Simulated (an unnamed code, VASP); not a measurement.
Ta2N: VASP beside the unnamed code

File INCAR:

```
SYSTEM = Ta2N
  PREC = Accurate
  ENCUT = 520
  EDIFF = 1E-6
  ISMEAR = 0
  SIGMA = 0.15
  LREAL = .False.
  LASPH = .True.
  NELM = 80
  ALGO = Normal
  ISIF = 2
  LWAVE = .False.
  LCHARG = .False.
  GGA = CA
  NBANDS = 20
```

The input KPOINTS:

```
Automatic mesh
0
Gamma
  15 15 8
  0 0 0
```

Contents of POSCAR:

```
Ta2N
1.0
    3.0618406011     -0.2143288420      0.0000000000
   -1.7165345226      2.7587961639      0.0000000000
    0.0000000000      0.0000000000      4.8987035653
Ta N
2 1
Direct
    0.6666666667      0.3333333333      0.7466885012
    0.3333333333      0.6666666667      0.2533114988
    0.0000000000      0.0000000000      0.0000000000
```

Input for the unnamed code:

```yaml
crystal:
  lattice:
    - [3.0618406011, -0.214328842, 0.0]
    - [-1.7165345226, 2.7587961639, 0.0]
    - [0.0, 0.0, 4.8987035653]
  atoms:
    - { symbol: Ta, position: [0.6666666667, 0.3333333333, 0.7466885012] }
    - { symbol: Ta, position: [0.3333333333, 0.6666666667, 0.2533114988] }
    - { symbol: "N", position: [0.0, 0.0, 0.0] }
basis:
  ecutwfc: 520.0
kpoints:
  mp_grid: { grid: [15, 15, 8] }
hamiltonian:
  xc: lda
  pseudopotentials: { kind: paw, paw: { folder: soft_1 } }
scf:
  occupations: { method: gaussian, width: 0.15 }
output:
  forces: true
  stress: true
  eigenvalues: true
```

Change from the starting cell: engineering shear strain xy -0.1400, normal strain along z +0.0233.

Alike in both runs: task single point; functional LDA; k mesh 15 × 15 × 8; occupations gaussian, width 0.15 eV; no spin polarisation.

|  | VASP | unnamed code |
| --- | --- | --- |
| version | VASP 6.6.1 | unnamed code |
| potentials or method | VASP PAW LDA potentials, release 64 (Ta_pv, N) | scalar-relativistic, plane waves, PAW |
| plane-wave cutoff (eV) | 520 | 520 |
| valence electrons in the cell | 27 | 31 |

|  | VASP | unnamed code | unnamed code less VASP |
| --- | --- | --- | --- |
| gap on the k mesh at the Fermi level (eV) | none | none | - |
| pressure (GPa) | -0.6 | -2.1 | -1.48 |
| traceless stress, the component that is largest in VASP (GPa) | 21.23 | 21.05 | -0.176 |
| rms of the force components (eV/Å) | 0.267 | 0.243 | -0.0246 |

The unnamed code warns that its potentials were made for another functional, while VASP's fit it. LDA's correlation is that of Perdew and Zunger in VASP and of Perdew and Wang (1992) in the unnamed code. Atom by atom the forces differ by 0.025 eV/Å (rms over components). A gap of «none» marks a metal or a gap that the smearing closes. VASP's potentials hold 27 valence electrons a cell and the unnamed code's 31, so a difference there can come from the potentials and not from the codes.

Spin-orbit coupling is off throughout.

Cost of the runs:

- unnamed code: 42 s of wall time on 2 threads of an Arm Neoverse N1, started by `dft run input.yaml --threads 2 --pin off --max-ram 4096MiB --backend cpu --events-out ev --progress --plain --runs-dir out`.

Each run was timed once on a host shared with other jobs, which can slow it. A time includes anything else that the run computed. The unnamed code was a development build. These times show the scale of the cost.
